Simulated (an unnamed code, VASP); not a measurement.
## One calculation of TlIO3, two programs

File POSCAR:

```
TlIO3
1.0
    3.1290862251      1.8065787744      2.6208670418
   -3.1290862251      1.8065787744      2.6208670418
    0.0000000000     -3.6131575487      2.6208670418
Tl I O
1 1 3
Direct
    0.0045146914      0.0045146914      0.0045146914
    0.5012591162      0.5012591162      0.5012591162
    0.9070071773      0.4624595126      0.4624595126
    0.4624595126      0.9070071773      0.4624595126
    0.4624595126      0.4624595126      0.9070071773
```

INCAR.step1

```
PREC     = Accurate       # precision mode
ENCUT    = 520            # plane-wave cutoff, eV
EDIFF    = 1E-5           # SCF threshold, eV
ISMEAR   = 0              # smearing method
SIGMA    = 0.01           # smearing width, eV
LREAL    = False          # projectors in reciprocal space
LASPH    = True           # aspherical terms in the spheres
NELM     = 80             # most SCF steps
ALGO     = Normal         # electronic algorithm
ISIF     = 2              # what is computed and relaxed
LWAVE    = True           # write WAVECAR
LCHARG   = False          # write CHGCAR
GGA      = PE             # functional
NBANDS   = 27             # bands
KPAR     = 4
```

Contents of INCAR.step2:

```
PREC     = Accurate       # precision mode
ENCUT    = 520            # plane-wave cutoff, eV
EDIFF    = 1E-6           # SCF threshold, eV
ISMEAR   = 0              # smearing method
SIGMA    = 0.01           # smearing width, eV
LREAL    = False          # projectors in reciprocal space
LASPH    = True           # aspherical terms in the spheres
NELM     = 80             # most SCF steps
ALGO     = Normal         # electronic algorithm
ISIF     = 2              # what is computed and relaxed
LWAVE    = False          # write WAVECAR
LCHARG   = False          # write CHGCAR
GGA      = PE             # functional
LHFCALC  = True           # exact exchange
AEXX     = 1.0            # exact-exchange fraction
ALDAC    = 0.0          
AGGAC    = 0.0          
PRECFOCK = Fast         
ISTART   = 1            
NBANDS   = 27             # bands
KPAR     = 4
```

KPOINTS

```
regular mesh
0
Gamma
  4 4 4
```

Input for the unnamed code:

```yaml
crystal:
  lattice:
    - [3.1290862251, 1.8065787744, 2.6208670418]
    - [-3.1290862251, 1.8065787744, 2.6208670418]
    - [0.0, -3.6131575487, 2.6208670418]
  atoms:
    - { symbol: Tl, position: [0.0045146914, 0.0045146914, 0.0045146914] }
    - { symbol: I, position: [0.5012591162, 0.5012591162, 0.5012591162] }
    - { symbol: O, position: [0.9070071773, 0.4624595126, 0.4624595126] }
    - { symbol: O, position: [0.4624595126, 0.9070071773, 0.4624595126] }
    - { symbol: O, position: [0.4624595126, 0.4624595126, 0.9070071773] }
kpoints:
  mp_grid: { grid: [4, 4, 4] }
hamiltonian:
  xc: hf
scf:
  occupations: { method: fixed }
  n_extra_bands: 5
output:
  forces: true
  stress: true
  eigenvalues: true
```

Alike in both runs: task single point; functional HF; k mesh 4 × 4 × 4; no spin polarisation.

|  | VASP | unnamed code |
| --- | --- | --- |
| version | VASP 6.6.1 | unnamed code |
| potentials or method | VASP PAW PBE potentials, release 64 (Tl_d, I, O) | plane waves |
| plane-wave cutoff (eV) | 520 | 420 |
| occupations | gaussian, width 0.01 eV | fixed |
| valence electrons in the cell | 38 | 48 |

The unnamed code gave:

| Item | Value |
| --- | --- |
| gap on the k mesh at the Fermi level (eV) | 10.46 |
| pressure (GPa) | -0.8 |
| traceless stress, the component that is largest in VASP (GPa) | 1.76 |
| rms of the force components (eV/Å) | 1.371 |

Estimate VASP's values.

gap on the k mesh at the Fermi level (eV): 10.44; pressure (GPa): -2.2; traceless stress, the component that is largest in VASP (GPa): 2.06; rms of the force components (eV/Å): 1.506.

VASP's potentials were made for PBE, not for HF. Atom by atom the forces differ by 0.135 eV/Å (rms over components). VASP's potentials hold 38 valence electrons a cell and the unnamed code's 48, so a difference there can come from the potentials and not from the codes. The unnamed code's warnings: stress exchange threshold loose, stress scf threshold loose.

Neither program's run includes spin-orbit coupling.

Time and hardware:

|  | unnamed code | VASP |
| --- | --- | --- |
| wall time | 77 s | not given |
| run on | 4 threads | 4 cores (one MPI rank each) |
| processor | Intel Xeon at 2.5 GHz (Skylake/Cascade Lake) | AMD EPYC 7R43 (Zen 3) |
| launch command | `dft run input.yaml --threads 4 --pin off --max-ram 4608MiB --backend cpu --events-out ev --progress --plain --runs-dir out` | `mpirun -np 4 vasp_std > vasp.out` |

Each time is that of a single run on a shared host, so it is rough. A time includes anything else that the run computed. The unnamed code was a development build. These times show the scale of the cost.
